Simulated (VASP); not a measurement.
# Si32C32N (a cell with a defect) in VASP: single point with PBEsol

Aim: the single point of Si32C32N (a cell with a defect) with PBEsol.

Everything below comes from runs of VASP 6.6.1. Logs are shortened: lines on timing, memory, paths and dates and some standing lists are left out, and cuts for length are marked.

### 1 The cell of the first run

The cell holds a defect, 65 atoms: a = 8.714 Å, b = 8.714 Å, c = 8.714 Å, α = 90.00°, β = 90.00°, γ = 90.00°.

### 2 Single point, PBEsol

Contents of INCAR:

```
ALGO = Normal
EDIFF = 1E-6
ENCUT = 520
GGA = PS
GGA_COMPAT = False
ISIF = 2
ISMEAR = -1
ISYM = 0
LASPH = True
LCHARG = False
LREAL = Auto
LWAVE = False
NBANDS = 168
NELECT = 262.0
NELM = 120
PREC = Accurate
SIGMA = 0.05
```

Contents of KPOINTS:

```
Automatic mesh
0
Gamma
  1 1 1
  0.25 0.25 0.25
```

Contents of POSCAR:

```
Si32C32N
1.0
    8.7137060000      0.0000000000      0.0000000000
    0.0000000000      8.7137060000      0.0000000000
    0.0000000000      0.0000000000      8.7137060000
Si C N
32 32 1
Direct
    0.0003390000      0.0001690000      0.9983700000
    0.0001190000      0.0008660000      0.4994170000
    0.0013280000      0.4998070000      0.0006000000
    0.9983090000      0.5009430000      0.4991130000
    0.4995460000      0.0025600000      0.0024130000
    0.5002230000      0.0004110000      0.4982910000
    0.5003900000      0.4995270000      0.9982420000
    0.4793650000      0.4712140000      0.4832690000
    0.2486520000      0.2501150000      0.9978760000
    0.2405600000      0.2411240000      0.4966510000
    0.2514270000      0.7488820000      0.9975920000
    0.2511620000      0.7491800000      0.5009560000
    0.7496000000      0.2497310000      0.0013650000
    0.7482420000      0.2523270000      0.4984460000
    0.7512990000      0.7510760000      0.9999370000
    0.7597710000      0.7625960000      0.4930150000
    0.2492190000      0.9978400000      0.2477740000
    0.2482670000      0.0000740000      0.7492250000
    0.2480990000      0.4990700000      0.2476110000
    0.2519800000      0.4987910000      0.7457710000
    0.7502400000      0.0017950000      0.2474380000
    0.7507360000      0.0031860000      0.7498990000
    0.7486420000      0.5003020000      0.2473500000
    0.7447730000      0.5018520000      0.7504600000
    0.9987060000      0.2499110000      0.2482650000
    0.9987500000      0.2525100000      0.7482410000
    0.0016980000      0.7499660000      0.2475700000
    0.9980290000      0.7490190000      0.7498760000
    0.4982850000      0.2462560000      0.2436470000
    0.4982140000      0.2511170000      0.7486920000
    0.5011970000      0.7492000000      0.2495910000
    0.5069310000      0.7631760000      0.7555110000
    0.1248460000      0.1249590000      0.1240880000
    0.1205530000      0.1225710000      0.6249580000
    0.1274440000      0.6252370000      0.1241600000
    0.1246050000      0.6254010000      0.6241290000
    0.6252740000      0.1248610000      0.1245100000
    0.6246470000      0.1265560000      0.6239430000
    0.6249200000      0.6260190000      0.1236870000
    0.6573990000      0.6709790000      0.6439680000
    0.3732950000      0.3751400000      0.1229700000
    0.3591550000      0.3582620000      0.6199650000
    0.3752340000      0.8738960000      0.1245380000
    0.3752690000      0.8765900000      0.6250150000
    0.8757880000      0.3753760000      0.1247800000
    0.8733030000      0.3778910000      0.6236600000
    0.8767490000      0.8764050000      0.1248530000
    0.8795970000      0.8820390000      0.6254300000
    0.3732430000      0.1231090000      0.3718780000
    0.3741480000      0.1246540000      0.8751920000
    0.3749890000      0.6234100000      0.3739730000
    0.3789760000      0.6266780000      0.8708280000
    0.8750150000      0.1258890000      0.3744550000
    0.8761920000      0.1275360000      0.8751600000
    0.8759260000      0.6260870000      0.3714580000
    0.8775990000      0.6236520000      0.8795350000
    0.1228500000      0.3745680000      0.3732620000
    0.1255490000      0.3764800000      0.8739300000
    0.1257860000      0.8743940000      0.3749450000
    0.1251540000      0.8742990000      0.8746050000
    0.6233840000      0.3692500000      0.3638660000
    0.6249530000      0.3716290000      0.8804960000
    0.6259200000      0.8787120000      0.3705020000
    0.6274790000      0.8848370000      0.8828490000
    0.5773670000      0.5288360000      0.6334600000
```

Potentials or basis: VASP PAW PBE potentials, release 64 (Si, C, N).

The run is started by

```sh
cat potpaw_PBE.64/Si/POTCAR potpaw_PBE.64/C/POTCAR potpaw_PBE.64/N/POTCAR > POTCAR
mpirun -np 1 vasp_std > vasp.out
```

OUTCAR:

```text
EDIFF = 1E-6
   ENCUT = 520
   GGA = PS
   ISIF = 2
   ISMEAR = -1
   ISYM = 0
   LASPH = True
   LREAL = Auto
   NELECT = 262.0
   NELM = 120
   PREC = Accurate

 ion  position               nearest neighbor table
   1  0.000  0.000  0.998-  47 1.88  60 1.88  54 1.89  33 1.89  18 3.06  22 3.07  15 3.07   9 3.07
                            17 3.07  21 3.08  27 3.08  25 3.08  28 3.08  13 3.08  11 3.10  26 3.10
   2  0.000  0.001  0.499-  48 1.84  34 1.85  53 1.89  59 1.89  16 2.95  10 2.96  18 3.07  22 3.08
                            25 3.08  26 3.08  17 3.09  21 3.09  28 3.10  12 3.10  27 3.10  14 3.10
   3  0.001  0.500  0.001-  56 1.85  45 1.88  58 1.88  35 1.89  19 3.04   9 3.06  27 3.06  25 3.07
                            11 3.08  23 3.08  26 3.08  28 3.08  15 3.09  13 3.09  20 3.11  24 3.12
   4  0.998  0.501  0.499-  46 1.87  55 1.89  36 1.89  57 1.90  26 3.07  14 3.07  28 3.07  20 3.08
                            27 3.08  16 3.09  12 3.09  19 3.09  23 3.09  25 3.09  10 3.10  24 3.11
   5  0.500  0.003  0.002-  64 1.84  37 1.86  50 1.89  43 1.89  29 2.99  32 3.00  21 3.05  17 3.05
                            13 3.06   9 3.07  31 3.08  11 3.09  30 3.09  15 3.10  22 3.10  18 3.11
   6  0.500  0.000  0.498-  63 1.89  44 1.89  49 1.89  38 1.89  32 3.05  16 3.07  31 3.08  14 3.08
                            12 3.08  29 3.08  10 3.09  21 3.09  30 3.09  17 3.09  22 3.09  18 3.10
   7  0.500  0.500  0.998-  62 1.86  52 1.89  41 1.89  39 1.89  24 3.03  23 3.06  30 3.07  11 3.07
                            29 3.07  13 3.07  20 3.09  31 3.09   9 3.09  19 3.09  15 3.10  32 3.12
   8  0.479  0.471  0.483-  65 1.64  61 1.86  42 1.87  51 1.87  29 2.87  19 2.89  10 2.89  30 3.01
                            14 3.02  20 3.04  23 3.13  12 3.14
   9  0.249  0.250  0.998-  58 1.88  50 1.88  41 1.89  33 1.89  29 3.05   3 3.06   1 3.07   5 3.07
                            19 3.07  18 3.07  30 3.07  26 3.08  25 3.08  20 3.09   7 3.09  17 3.09
  10  0.241  0.241  0.497-  42 1.81  34 1.85  57 1.89  49 1.89   8 2.89   2 2.96  25 3.02  17 3.03
                            26 3.04  18 3.04   6 3.09   4 3.10  20 3.12  19 3.12  30 3.14  29 3.15
  11  0.251  0.749  0.998-  35 1.88  60 1.89  43 1.89  52 1.89  32 3.07   7 3.07  17 3.08   3 3.08
                            18 3.08  27 3.08  19 3.08  28 3.09  31 3.09   5 3.09  20 3.09   1 3.10
  12  0.251  0.749  0.501-  36 1.88  44 1.89  51 1.89  59 1.89  20 3.05  18 3.08   6 3.08   4 3.09
                            31 3.09  17 3.09  28 3.09   2 3.10  27 3.10  19 3.10   8 3.14  32 3.15
  13  0.750  0.250  0.001-  62 1.85  37 1.87  54 1.89  45 1.89  29 3.04  21 3.04  25 3.06  23 3.06
                             5 3.06  22 3.07   7 3.07   1 3.08   3 3.09  26 3.09  24 3.10  30 3.11
  14  0.748  0.252  0.498-  38 1.89  46 1.89  61 1.90  53 1.90   8 3.02   4 3.07  23 3.08   6 3.08
                            30 3.08  26 3.08  22 3.08  25 3.08  21 3.09  24 3.09   2 3.10  29 3.11
  15  0.751  0.751  1.000-  56 1.88  39 1.89  64 1.89  47 1.89  32 3.01  28 3.06  27 3.07   1 3.07
                            23 3.07  21 3.07  24 3.07  31 3.08   3 3.09  22 3.09   7 3.10   5 3.10
  16  0.760  0.763  0.493-  40 1.78  48 1.87  63 1.88  55 1.89   2 2.95  21 2.99  27 3.01  28 3.06
                             6 3.07  22 3.07   4 3.09  31 3.10  23 3.13
  17  0.249  0.998  0.248-  43 1.88  49 1.88  59 1.88  33 1.89  10 3.03  27 3.05   5 3.05  29 3.07
                             1 3.07  11 3.08  31 3.08   2 3.09   6 3.09  12 3.09   9 3.09  25 3.10
  18  0.248  0.000  0.749-  60 1.88  34 1.88  44 1.89  50 1.89  10 3.04  32 3.06   1 3.06   2 3.07
                             9 3.07  12 3.08  11 3.08  30 3.09  28 3.09  26 3.09   6 3.10   5 3.11
  19  0.248  0.499  0.248-  35 1.86  41 1.88  57 1.89  51 1.90   8 2.89   3 3.04  27 3.06  25 3.07
                             9 3.07  11 3.08   4 3.09   7 3.09  29 3.10  31 3.10  12 3.10  10 3.12
  20  0.252  0.499  0.746-  36 1.89  42 1.89  58 1.90  52 1.91   8 3.04  30 3.04  12 3.05  26 3.08
                             4 3.08   9 3.09   7 3.09  11 3.09  28 3.11   3 3.11  10 3.12
  21  0.750  0.002  0.247-  63 1.86  37 1.87  47 1.88  53 1.89  16 2.99  13 3.04   5 3.05  29 3.06
                            25 3.06  15 3.07   1 3.08   6 3.09  14 3.09  31 3.09   2 3.09  27 3.10
  22  0.751  0.003  0.750-  48 1.88  64 1.89  54 1.89  38 1.89  32 2.98  26 3.06  16 3.07  13 3.07
                             1 3.07   2 3.08  30 3.08  14 3.08  28 3.09   6 3.09  15 3.09   5 3.10
  23  0.749  0.500  0.247-  39 1.88  61 1.88  45 1.88  55 1.90  31 3.06  13 3.06   7 3.06  15 3.07
                            14 3.08   3 3.08  25 3.08   4 3.09  27 3.10  29 3.11   8 3.13  16 3.13
  24  0.745  0.502  0.750-  65 1.80  40 1.90  46 1.91  62 1.91  56 1.93   7 3.03  30 3.06  15 3.07
                            32 3.08  28 3.08  14 3.09  13 3.10  26 3.10   4 3.11   3 3.12
  25  0.999  0.250  0.248-  45 1.87  57 1.88  53 1.88  33 1.89  10 3.02  13 3.06  21 3.06   3 3.07
                            19 3.07   1 3.08   2 3.08   9 3.08  23 3.08  14 3.08   4 3.09  17 3.10
  26  0.999  0.253  0.748-  54 1.88  34 1.89  46 1.89  58 1.89  10 3.04  22 3.06   4 3.07   9 3.08
                            20 3.08   3 3.08  14 3.08   2 3.08  18 3.09  13 3.09   1 3.10  24 3.10
  27  0.002  0.750  0.248-  55 1.88  35 1.88  47 1.88  59 1.89  16 3.01  17 3.05   3 3.06  19 3.06
                            15 3.07   1 3.08  11 3.08   4 3.08  23 3.10   2 3.10  12 3.10  21 3.10
  28  0.998  0.749  0.750-  56 1.89  36 1.89  48 1.89  60 1.90  16 3.06  15 3.06   4 3.07   1 3.08
                             3 3.08  24 3.08  11 3.09  18 3.09  22 3.09  12 3.09   2 3.10  20 3.11
  29  0.498  0.246  0.244-  37 1.85  61 1.85  41 1.88  49 1.89   8 2.87   5 2.99  13 3.04   9 3.05
[... 238 lines left out ...]
   LNONCOLLINEAR =      F non collinear calculations
   LSORBIT =      F    spin-orbit coupling
   LASPH  =      T    aspherical Exc in radial PAW
   ENCUT  =  520.0 eV  38.22 Ry    6.18 a.u.  16.20 16.20 16.20*2*pi/ulx,y,z
   NELM   =    120;   NELMIN=  2; NELMDL= -5     # of ELM steps
   EDIFF  = 0.1E-05   stopping-criterion for ELM
   LREAL  =      T    real-space projection
   EDIFFG = 0.1E-04   stopping-criterion for IOM
   NSW    =      0    number of steps for IOM
   IBRION =     -1    ionic relax: 0-MD 1-quasi-New 2-CG
   NFREE  =      0    steps in history (QN), initial steepest desc. (CG)
   ISIF   =      2    stress and relaxation
   ISYM   =      0    0-nonsym 1-usesym 2-fastsym
   POTIM  = 0.5000    time-step for ionic-motion
   TEBEG  =    0.0;   TEEND  =   0.0 temperature during run
   PSTRESS=    0.0 pullay stress
   NELECT =     262.0000    total number of electrons
   NUPDOWN=      -1.0000    fix difference up-down
   EMIN   =  10.00;   EMAX   =-10.00  energy-range for DOS
   EFERMI =   0.00;   METHOD = LEGACY
   ISMEAR =    -1;   SIGMA  =   0.05  broadening in eV -4-tet -1-fermi 0-gaus
   EFERMI_NEDOS =   21; number of points for ismear=-14 and -15
   IALGO  =     38    algorithm
   IMIX   =      4    mixing-type and parameters
     AMIX     =   0.40;   BMIX     =  1.00
     AMIX_MAG =   1.60;   BMIX_MAG =  1.00
  volume/ion in A,a.u.               =      10.18        68.69
  Fermi-wavevector in a.u.,A,eV,Ry     =   1.202188  2.271806 19.663899  1.445256
  Thomas-Fermi vector in A             =   2.337976
   LORBIT       =      0    0 simple, 1 ext, 2 COOP (PROOUT), +10 PAW based schemes
   GGA     = PS    functional components
   LHFCALC =     F    Hartree Fock is set to
   AEXX    =    0.0000 exact exchange contribution
   IVDW    =     0    specifies the selected vdW correction
   LEPSILON=     F    determine dielectric tensor
   LRPA    =     F    only Hartree local field effects (RPA)
 non-spin polarized calculation
  energy-cutoff  :      520.00
  volume of cell :      661.62
 maximum number of plane-waves:     17779
 NGX is ok and might be reduce to    70

 number of electron     261.9999988 magnetization

 Free energy of the ion-electron system (eV)
  ---------------------------------------------------
  ext. energy  EPLUGINS =         0.00000000
  ---------------------------------------------------
  free energy    TOTEN  =      -504.24991207 eV

  energy without entropy =     -504.24988495  energy(sigma->0) =     -504.24989851

 E-fermi :   9.5953     XC(G=0): -11.5784

 val. band max:        9.0528922802   @ k =  -0.2500   0.2500   0.2500
 cond. band min:      10.1412801715   @ k =   0.2500   0.2500   0.2500
 fundamental gap:      1.0883878913
 Fermi energy:         9.5953449252

 k-point     1 :       0.2500    0.2500    0.2500
  band No.  band energies     occupation
      1      -9.2207      2.00000
      2      -6.9802      2.00000
      3      -6.2692      2.00000
      4      -6.2445      2.00000
      5      -6.0241      2.00000
      6      -5.4980      2.00000
[... 573 lines left out ...]
    142      12.3723      0.00000
    143      12.4081      0.00000
 [bands above 143 left out]

------------------------ aborting loop because EDIFF is reached ----------------------------------------

  FORCE on cell =-STRESS in cart. coord.  units (eV):
  Direction    XX          YY          ZZ          XY          YZ          ZX
  --------------------------------------------------------------------------------------
  -------------------------------------------------------------------------------------
  Total       23.2763068     29.2285686     29.2758565      9.9118709      5.2323263      4.2306280
  in kB       56.3658352     70.7798148     70.8943270     24.0025572     12.6705859     10.2448763
  external PRESSURE =      66.0133257 kB  Pullay stress =       0.0000000 kB

 VOLUME and BASIS-vectors are now :
 -----------------------------------------------------------------------------
  energy-cutoff  :      520.00
  volume of cell :      661.62
      direct lattice vectors                 reciprocal lattice vectors
     8.713706000  0.000000000  0.000000000     0.114761733  0.000000000  0.000000000
     0.000000000  8.713706000  0.000000000     0.000000000  0.114761733  0.000000000
     0.000000000  0.000000000  8.713706000     0.000000000  0.000000000  0.114761733

 POSITION                                       TOTAL-FORCE (eV/Angst)
 -----------------------------------------------------------------------------------
      0.00295      0.00147      8.69950         0.035533      0.064102      0.045984
      0.00104      0.00755      4.35177         0.044694      0.075281     -0.007127
      0.01157      4.35517      0.00523         0.027951      0.130932      0.022171
      8.69897      4.36507      4.34912         0.047792      0.023111      0.059387
      4.35290      0.02231      0.02103         0.032435      0.058939      0.033401
      4.35880      0.00358      4.34196        -0.014824      0.093323      0.041413
[... 57 lines left out ...]
      5.46767      7.71021      7.69289        -0.013210      0.022831     -0.075271
      5.03101      4.60812      5.51978        -0.155638     -0.012248     -0.523141
 -----------------------------------------------------------------------------------
    total drift:                               -0.007663      0.015752      0.036317

  FREE ENERGIE OF THE ION-ELECTRON SYSTEM (eV)
  ---------------------------------------------------
  free  energy   TOTEN  =      -504.2499120705 eV

  energy  without entropy=     -504.2498849500  energy(sigma->0) =     -504.24989851
```

Wall time 25 min (1 thread of Oxide Virtual Turin-like, shared host); peak memory 0.82 GiB.

Results:

* Free energy: -504.2499 eV
* Largest force: 0.546 eV/Å

Forces in eV/Å, atoms in the order of the input:
```
Si   0.036  0.064  0.046
Si   0.045  0.075 -0.007
Si   0.028  0.131  0.022
Si   0.048  0.023  0.059
Si   0.032  0.059  0.033
Si  -0.015  0.093  0.041
Si   0.047  0.089  0.060
Si  -0.102 -0.014 -0.120
Si   0.054  0.036  0.058
Si   0.073  0.015 -0.060
Si   0.088  0.041  0.041
Si   0.055 -0.003  0.015
Si   0.098  0.046  0.056
Si   0.006  0.034 -0.008
Si   0.070  0.018  0.016
Si   0.116  0.044  0.083
Si   0.054  0.070  0.038
Si   0.064  0.052  0.057
Si   0.089  0.041  0.080
Si   0.057  0.028 -0.007
Si   0.081  0.085  0.017
Si   0.054  0.056  0.074
Si   0.058  0.044  0.017
Si   0.127 -0.006  0.112
Si   0.052  0.036  0.049
Si   0.018  0.035  0.054
Si   0.054  0.048  0.017
Si   0.026  0.008  0.068
Si  -0.013  0.049  0.067
Si  -0.012  0.040 -0.014
Si  -0.004  0.017 -0.002
Si  -0.109  0.014  0.168
C   -0.034 -0.040 -0.042
C   -0.051 -0.045  0.006
C   -0.081 -0.053 -0.048
C   -0.028 -0.049 -0.038
C   -0.028 -0.084 -0.071
C   -0.046 -0.031 -0.051
C   -0.035 -0.041 -0.027
C    0.124 -0.050  0.382
C   -0.046 -0.054 -0.044
C    0.020  0.000  0.141
C   -0.049 -0.051 -0.035
C   -0.027 -0.067 -0.097
C   -0.074 -0.060 -0.024
C   -0.028  0.006 -0.006
C   -0.058 -0.047 -0.024
C   -0.062 -0.075 -0.046
C   -0.035 -0.052 -0.039
C   -0.052 -0.030 -0.066
C   -0.096 -0.066 -0.053
C    0.009 -0.013 -0.017
C   -0.070 -0.050 -0.067
C   -0.045 -0.040 -0.033
C   -0.130 -0.061 -0.019
C    0.072 -0.017  0.036
C   -0.061 -0.035 -0.048
C   -0.025 -0.059 -0.079
C   -0.053 -0.050 -0.037
C   -0.028 -0.026 -0.057
C   -0.020 -0.125  0.020
C    0.012  0.094 -0.039
C   -0.078 -0.108 -0.008
C   -0.013  0.023 -0.075
N   -0.156 -0.012 -0.523
```

Caveat: the cell carries a net charge on a neutralising background, which shifts energy and pressure; the cell is charged against a uniform background, so pressure and absolute levels hang on convention; the PAW data sets were made with another functional, which shifts forces and pressure a little.
